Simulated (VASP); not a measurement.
# LiF in VASP: single point with PBE+D3(BJ)

Aim: the single point of LiF with PBE+D3(BJ).

All numbers are computed with VASP 6.6.1; they aren't measurements. Logs are shortened: lines on timing, memory, paths and dates and some standing lists are left out, and cuts for length are marked.

**1. The cell of the first run**

The cell holds a slab with vacuum, 8 atoms: a = 2.828 Å, b = 2.828 Å, c = 26.816 Å, α = 90.00°, β = 90.00°, γ = 90.00°.

**2. Single point, PBE+D3(BJ)**

INCAR reads:

```
  ALGO = Normal
  DIPOL = 0.5 0.5 0.336
  EDIFF = 1E-6
  ENCUT = 650
  GGA = PE
  GGA_COMPAT = False
  IDIPOL = 3
  ISIF = 2
  ISMEAR = 0
  IVDW = 12
  LASPH = True
  LCHARG = False
  LDIPOL = True
  LREAL = False
  LWAVE = False
  NBANDS = 30
  NELM = 120
  NELMDL = -8
  PREC = Accurate
  SIGMA = 0.05
```

KPOINTS reads:

```
k-points
0
Gamma
  12 12 1
```

POSCAR reads:

```
LiF
1.0
    2.8278535258      0.0000000000      0.0000000000
    0.0000000000      2.8278535258      0.0000000000
    0.0000000000      0.0000000000     26.8163876260
Li F
4 4
Direct
    0.0000000000      0.0000000000      0.2257030947
    0.5000000000      0.5000000000      0.2990063971
    0.0000000000      0.0000000000      0.3737848997
    0.5000000000      0.5000000000      0.4491621511
    0.5000000000      0.5000000000      0.2229359694
    0.0000000000      0.0000000000      0.2992246431
    0.5000000000      0.5000000000      0.3738520634
    0.0000000000      0.0000000000      0.4478601459
```

Potentials or basis: VASP PAW PBE potentials, release 64 (Li_sv, F).

On the command line:

```bash
> cat potpaw_PBE.64/Li_sv/POTCAR potpaw_PBE.64/F/POTCAR > POTCAR
> mpirun -np 1 vasp_std > vasp.out
```

OUTCAR:

```text
EDIFF = 1E-6
   ENCUT = 650
   GGA = PE
   ISIF = 2
   ISMEAR = 0
   IVDW = 12
   LASPH = True
   LREAL = False
   NELM = 120
   NELMDL = -8
   PREC = Accurate
 IVDW          = 12

 ion  position               nearest neighbor table
   1  0.000  0.000  0.226-   6 1.97   5 2.00   5 2.00   5 2.00   5 2.00
   2  0.500  0.500  0.299-   6 2.00   6 2.00   6 2.00   6 2.00   7 2.01   5 2.04
   3  0.000  0.000  0.374-   8 1.99   6 2.00   7 2.00   7 2.00   7 2.00   7 2.00
   4  0.500  0.500  0.449-   8 2.00   8 2.00   8 2.00   8 2.00   7 2.02
   5  0.500  0.500  0.223-   1 2.00   1 2.00   1 2.00   1 2.00   2 2.04
   6  0.000  0.000  0.299-   1 1.97   3 2.00   2 2.00   2 2.00   2 2.00   2 2.00
   7  0.500  0.500  0.374-   3 2.00   3 2.00   3 2.00   3 2.00   2 2.01   4 2.02
   8  0.000  0.000  0.448-   3 1.99   4 2.00   4 2.00   4 2.00   4 2.00

  LATTYP: Found a simple tetragonal cell.
 ALAT       =     2.8278535258
 C/A-ratio  =     9.4829478901

  Lattice vectors:

 A1 = (   2.8278535258,   0.0000000000,   0.0000000000)
 A2 = (   0.0000000000,   2.8278535258,   0.0000000000)
 A3 = (   0.0000000000,   0.0000000000,  26.8163876260)

Analysis of symmetry for initial positions (statically):
=====================================================================
 Subroutine PRICEL returns:
 Original cell was already a primitive cell.

 Routine SETGRP: Setting up the symmetry group for a
 simple tetragonal supercell.

 Subroutine GETGRP returns: Found  8 space group operations
 (whereof  8 operations were pure point group operations)
 out of a pool of 16 trial point group operations.

The static configuration has the point symmetry C_4v.

Analysis of symmetry for dynamics (positions and initial velocities):
=====================================================================
 Subroutine PRICEL returns:
 Original cell was already a primitive cell.

 Routine SETGRP: Setting up the symmetry group for a
 simple tetragonal supercell.

 Subroutine GETGRP returns: Found  8 space group operations
 (whereof  8 operations were pure point group operations)
 out of a pool of 16 trial point group operations.

The dynamic configuration has the point symmetry C_4v.

 Subroutine INISYM returns: Found  8 space group operations
 (whereof  8 operations are pure point group operations),
 and found     1 'primitive' translations

----------------------------------------------------------------------------------------

                                     Primitive cell

  volume of cell :     214.4441

  direct lattice vectors                    reciprocal lattice vectors
     2.827853526  0.000000000  0.000000000     0.353625105  0.000000000  0.000000000
     0.000000000  2.827853526  0.000000000     0.000000000  0.353625105  0.000000000
     0.000000000  0.000000000 26.816387626     0.000000000  0.000000000  0.037290630

  length of vectors
     2.827853526  2.827853526 26.816387626     0.353625105  0.353625105  0.037290630

  position of ions in fractional coordinates (direct lattice)
     0.000000000  0.000000000  0.225703095
     0.500000000  0.500000000  0.299006397
     0.000000000  0.000000000  0.373784900
     0.500000000  0.500000000  0.449162151
     0.500000000  0.500000000  0.222935969
     0.000000000  0.000000000  0.299224643
     0.500000000  0.500000000  0.373852063
     0.000000000  0.000000000  0.447860146

  ion indices of the primitive-cell ions
   primitive index   ion index
                 1           1
                 2           2
                 3           3
                 4           4
                 5           5
                 6           6
                 7           7
                 8           8

----------------------------------------------------------------------------------------

 KPOINTS: k-points

Automatic generation of k-mesh.
 Grid dimensions read from file:
 generate k-points for:   12   12    1

 Generating k-lattice:

  Cartesian coordinates                     Fractional coordinates (reciprocal lattice)
     0.029468759  0.000000000  0.000000000     0.083333333  0.000000000  0.000000000
     0.000000000  0.029468759  0.000000000     0.000000000  0.083333333  0.000000000
     0.000000000  0.000000000  0.037290630     0.000000000  0.000000000  1.000000000

  Length of vectors
     0.029468759  0.029468759  0.037290630

  Shift w.r.t. Gamma in fractional coordinates (k-lattice)
     0.000000000  0.000000000  0.000000000

 Subroutine IBZKPT returns following result:
 ===========================================

 Found     28 irreducible k-points:

 Following reciprocal coordinates:
            Coordinates               Weight
  0.000000  0.000000  0.000000      1.000000
  0.083333  0.000000  0.000000      4.000000
  0.166667  0.000000  0.000000      4.000000
  0.250000  0.000000  0.000000      4.000000
  0.333333  0.000000  0.000000      4.000000
  0.416667  0.000000  0.000000      4.000000
[... 16 lines left out ...]
  0.333333  0.333333  0.000000      4.000000
  0.416667  0.333333  0.000000      8.000000
 [... further k-points ...]
   k-points           NKPTS =     28   k-points in BZ     NKDIM =     28   number of bands    NBANDS=     30
   number of dos      NEDOS =    301   number of ions     NIONS =      8
   total plane-waves  NPLWV = 129024
   dimension x,y,z NGX =    24 NGY =   24 NGZ =  224
   dimension x,y,z NGXF=    48 NGYF=   48 NGZF=  448
   ions per type =               4   4
   NGX,Y,Z   is equivalent  to a cutoff of  14.11, 14.11, 13.89 a.u.
   NGXF,Y,Z  is equivalent  to a cutoff of  28.22, 28.22, 27.77 a.u.
 SYSTEM =  unknown system
   PREC   = accura    normal or accurate (medium, high low for compatibility)
   ISTART =      0    job   : 0-new  1-cont  2-samecut
   ICHARG =      2    charge: 1-file 2-atom 10-const
   ISPIN  =      1    spin polarized calculation?
   LNONCOLLINEAR =      F non collinear calculations
   LSORBIT =      F    spin-orbit coupling
   LASPH  =      T    aspherical Exc in radial PAW
   ENCUT  =  650.0 eV  47.77 Ry    6.91 a.u.   5.88  5.88 55.75*2*pi/ulx,y,z
   NELM   =    120;   NELMIN=  2; NELMDL= -8     # of ELM steps
   EDIFF  = 0.1E-05   stopping-criterion for ELM
   LREAL  =      F    real-space projection
   EDIFFG = 0.1E-04   stopping-criterion for IOM
   NSW    =      0    number of steps for IOM
   IBRION =     -1    ionic relax: 0-MD 1-quasi-New 2-CG
   NFREE  =      0    steps in history (QN), initial steepest desc. (CG)
   ISIF   =      2    stress and relaxation
   ISYM   =      2    0-nonsym 1-usesym 2-fastsym
   POTIM  = 0.5000    time-step for ionic-motion
   TEBEG  =    0.0;   TEEND  =   0.0 temperature during run
   PSTRESS=    0.0 pullay stress
   NELECT =      40.0000    total number of electrons
   NUPDOWN=      -1.0000    fix difference up-down
   EMIN   =  10.00;   EMAX   =-10.00  energy-range for DOS
   EFERMI =   0.00;   METHOD = LEGACY
   ISMEAR =     0;   SIGMA  =   0.05  broadening in eV -4-tet -1-fermi 0-gaus
   EFERMI_NEDOS =   21; number of points for ismear=-14 and -15
   IALGO  =     38    algorithm
   IMIX   =      4    mixing-type and parameters
     AMIX     =   0.40;   BMIX     =  1.00
     AMIX_MAG =   1.60;   BMIX_MAG =  1.00
  volume/ion in A,a.u.               =      26.81       180.89
  Fermi-wavevector in a.u.,A,eV,Ry     =   0.935384  1.767620 11.904336  0.874944
  Thomas-Fermi vector in A             =   2.062286
   LORBIT       =      0    0 simple, 1 ext, 2 COOP (PROOUT), +10 PAW based schemes
   GGA     = PE    functional components
   LHFCALC =     F    Hartree Fock is set to
   AEXX    =    0.0000 exact exchange contribution
   IVDW    =    12    specifies the selected vdW correction
   LEPSILON=     F    determine dielectric tensor
   LRPA    =     F    only Hartree local field effects (RPA)
 non-spin polarized calculation
 Gauss-broadening in eV      SIGMA  =   0.05
  energy-cutoff  :      650.00
  volume of cell :      214.44
 maximum number of plane-waves:      8148
 NGX is ok and might be reduce to    24
   NGX = 11   NGY = 11   NGZ =111

 number of electron      40.0000031 magnetization

 dipolmoment           0.000000      0.000000     -0.049309 electrons x Angstroem

 Free energy of the ion-electron system (eV)
  ---------------------------------------------------
  ext. energy  EPLUGINS =         0.00000000
  ---------------------------------------------------
  free energy    TOTEN  =       -38.26559362 eV

  energy without entropy =      -38.26559362  energy(sigma->0) =      -38.26559362

 E-fermi :  -4.9172     XC(G=0):  -3.4770

 val. band max:       -5.2059983579   @ k =   0.5000   0.0000   0.0000
 cond. band min:       0.6492746667   @ k =   0.0000   0.0000   0.0000
 fundamental gap:      5.8552730246
 Fermi energy:        -4.9171912880

 k-point     1 :       0.0000    0.0000    0.0000
  band No.  band energies     occupation
      1     -46.8772      2.00000
      2     -46.3346      2.00000
      3     -46.2931      2.00000
      4     -46.2542      2.00000
      5     -25.4214      2.00000
      6     -25.2059      2.00000
[... 22 lines left out ...]
     29       5.7879      0.00000
     30       6.8844      0.00000

 k-point     2 :       0.0833    0.0000    0.0000
  band No.  band energies     occupation
      1     -46.8757      2.00000
      2     -46.3324      2.00000
      3     -46.2917      2.00000
      4     -46.2534      2.00000
      5     -25.4047      2.00000
      6     -25.1959      2.00000
[... 22 lines left out ...]
     29       5.8681      0.00000
     30       6.9451      0.00000

 k-point     3 :       0.1667    0.0000    0.0000
  band No.  band energies     occupation
      1     -46.8717      2.00000
      2     -46.3263      2.00000
      3     -46.2879      2.00000
      4     -46.2512      2.00000
      5     -25.3570      2.00000
      6     -25.1684      2.00000
[... 682 lines left out ...]
     29       8.7320      0.00000
     30       9.1174      0.00000

 k-point    24 :       0.4167    0.3333    0.0000
  band No.  band energies     occupation
      1     -46.8436      2.00000
      2     -46.2882      2.00000
      3     -46.2609      2.00000
      4     -46.2312      2.00000
      5     -24.9055      2.00000
      6     -24.8686      2.00000
[... 22 lines left out ...]
     29       9.0755      0.00000
     30       9.2349      0.00000

 [... further k-points ...]

------------------------ aborting loop because EDIFF is reached ----------------------------------------

 vacuum level on the upper side and lower side of the slab       (xc-potential included)        -0.771         0.324

 Edisp (eV)   -1.08433

 E8    (eV) :    -0.4127

  FORCE on cell =-STRESS in cart. coord.  units (eV):
  Direction    XX          YY          ZZ          XY          YZ          ZX
  --------------------------------------------------------------------------------------
  -------------------------------------------------------------------------------------
  Total      -1.54363    -1.54363    -0.17602     0.00000    -0.00000     0.00000
  in kB     -11.53292   -11.53292    -1.31507     0.00000    -0.00000     0.00000
  external pressure =       -8.13 kB  Pullay stress =        0.00 kB

 VOLUME and BASIS-vectors are now :
 -----------------------------------------------------------------------------
  energy-cutoff  :      650.00
  volume of cell :      214.44
      direct lattice vectors                 reciprocal lattice vectors
     2.827853526  0.000000000  0.000000000     0.353625105  0.000000000  0.000000000
     0.000000000  2.827853526  0.000000000     0.000000000  0.353625105  0.000000000
     0.000000000  0.000000000 26.816387626     0.000000000  0.000000000  0.037290630

 POSITION                                       TOTAL-FORCE (eV/Angst)
 -----------------------------------------------------------------------------------
      0.00000      0.00000      6.05254        -0.000000     -0.000000     -0.014881
      1.41393      1.41393      8.01827        -0.000000     -0.000000     -0.023129
      0.00000      0.00000     10.02356        -0.000000     -0.000000     -0.052919
      1.41393      1.41393     12.04491         0.000000     -0.000000     -0.486318
      1.41393      1.41393      5.97834        -0.000000      0.000000      0.007463
      0.00000      0.00000      8.02412        -0.000000     -0.000000      0.004567
      1.41393      1.41393     10.02536        -0.000000     -0.000000      0.008495
      0.00000      0.00000     12.00999        -0.000000     -0.000000      0.556722
 -----------------------------------------------------------------------------------
    total drift:                                0.000000     -0.000000      0.001546

  FREE ENERGIE OF THE ION-ELECTRON SYSTEM (eV)
  ---------------------------------------------------
  free  energy   TOTEN  =       -39.3499275659 eV

  energy  without entropy=      -39.3499275659  energy(sigma->0) =      -39.34992757

 vacuum level on the upper side and lower side of the slab         1.223         2.336
```

Wall time 5 min (1 thread of Intel Xeon (Emerald Rapids), shared host); peak memory 0.47 GiB.

What came out:

```yaml
Free_energy: -39.3499 eV
Largest_force: 0.557 eV/Å
Band_gap_on_the_k_mesh: 5.86 eV (least direct gap 6.02 eV)
Dispersion_energy_per_atom: -0.136 eV
```

Forces on the atoms (eV/Å):
```
Li   0.000  0.000 -0.015
Li   0.000  0.000 -0.023
Li   0.000  0.000 -0.053
Li   0.000  0.000 -0.486
F    0.000  0.000  0.007
F    0.000  0.000  0.005
F    0.000  0.000  0.008
F    0.000  0.000  0.557
```
